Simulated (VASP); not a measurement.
Here is a VASP 6.6.1 calculation.

Contents of INCAR:

```
SYSTEM = AlNi
ALGO = Normal ; EDIFF = 1E-6
ENCUT = 600 ; GGA = PS
GGA_COMPAT = .False. ; ISIF = 2
ISMEAR = -1 ; ISPIN = 2
LASPH = .True. ; LCHARG = .False.
LMAXMIX = 4 ; LORBIT = 11
LREAL = .False. ; LWAVE = .False.
MAGMOM = 0 1 ; NBANDS = 18
NELM = 200 ; PREC = Accurate
SIGMA = 0.1
```

File KPOINTS:

```
k-points
0
Gamma
  7 7 7
  0 0 0
```

The input POSCAR:

```
AlNi
1.0
    2.8616625277      0.0000000000      0.0000000000
    0.0000000000      2.8616625277      0.0000000000
    0.0000000000      0.0000000000      2.8616625277
Al Ni
1 1
Direct
    0.0000000000      0.0000000000      0.0000000000
    0.5000000000      0.5000000000      0.5000000000
```

Potentials or basis: VASP PAW PBE potentials, release 64 (Al, Ni).

Command:

```console
$ cat potpaw_PBE.64/Al/POTCAR potpaw_PBE.64/Ni/POTCAR > POTCAR
$ mpirun -np 1 vasp_std > vasp.out
```

**Question.** Estimate the pressure.

**Answer.** 0.1 GPa.

**Question.** Estimate the net moment.

**Answer.** 0.00 μB per cell.

Caveat: the moments typed at the start vanished in this run; the PAW data sets were made with another functional, which shifts forces and pressure a little.

Timing: the PBEsol single point behind this (2 atoms in its input) took 28 s (wall time) on one MPI rank of Intel Xeon 8259CL. The host was shared, so the time is rough.
